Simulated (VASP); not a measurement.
The system is Re2C.

```
Re C
1.0
     2.85873    0.00000    0.00000
    -1.42937    2.47574    0.00000
     0.00000    0.00000    9.89345
Re C
4 2
Direct
  0.33333 0.66667 0.60846
  0.66667 0.33333 0.10846
  0.66667 0.33333 0.39154
  0.33333 0.66667 0.89154
  0.33333 0.66667 0.25000
  0.66667 0.33333 0.75000
```

| Quantity | Value |
| --- | --- |
| Program | VASP 6.6.1 |
| Task | relaxation of cell and atoms |
| Functional | LDA |
| Potentials or basis | VASP PAW LDA potentials, release 64 (Re, C) |
| Cutoff | 600 eV |
| k mesh | 15 × 15 × 4 |
| Occupations | gaussian, width 0.1 eV |
| Spin | no spin polarisation |

At the start: pressure -13.1 GPa; volume 11.67 Å³/atom.

Task: Where does the relaxation end?

Result: Over 9 steps the energy falls by 15.1 meV/atom and the volume is 11.31 Å³/atom (-3.1 %); space group P6_3/mmc (No. 194, to 0.1 Å) before and after.

Step by step:
| step | energy change (eV) | largest force (eV/Å) | pressure (GPa) | volume (Å³) |
| --- | --- | --- | --- | --- |
| 1 | 0.0000 | 0.0823 | -13.06 | 70.02 |
| 2 | 1.2023 | 0.4096 | 64.31 | 60.82 |
| 3 | -0.0889 | 0.1626 | -0.68 | 68.00 |
| 4 | -0.0891 | 0.1651 | -0.09 | 67.92 |
| 5 | -0.0891 | 0.1669 | 0.19 | 67.87 |
| 6 | -0.0878 | 0.2382 | 0.26 | 67.80 |
| 7 | -0.0905 | 0.0015 | 0.20 | 67.84 |
| 8 | -0.0904 | 0.0005 | -0.51 | 67.95 |
| 9 | -0.0905 | 0.0016 | -0.01 | 67.87 |

Final structure:
```xyz
6
Lattice="2.8285 0.0000 0.0000 -1.4142 2.4495 0.0000 0.0000 0.0000 9.7964" Properties=species:S:1:pos:R:3 pbc="T T T"
Re    0.0000    1.6330    5.9572
Re    1.4142    0.8165    1.0590
Re    1.4142    0.8165    3.8392
Re    0.0000    1.6330    8.7374
C     0.0000    1.6330    2.4491
C     1.4142    0.8165    7.3473
```

The LDA cell relaxation behind this (6 atoms in its input) took 5.6 min (wall time) on one MPI rank of Intel Xeon 6975P-C (Granite Rapids). Launch command: `mpirun -np 1 vasp_std > vasp.out`. The host was shared with other jobs, which can slow a run.
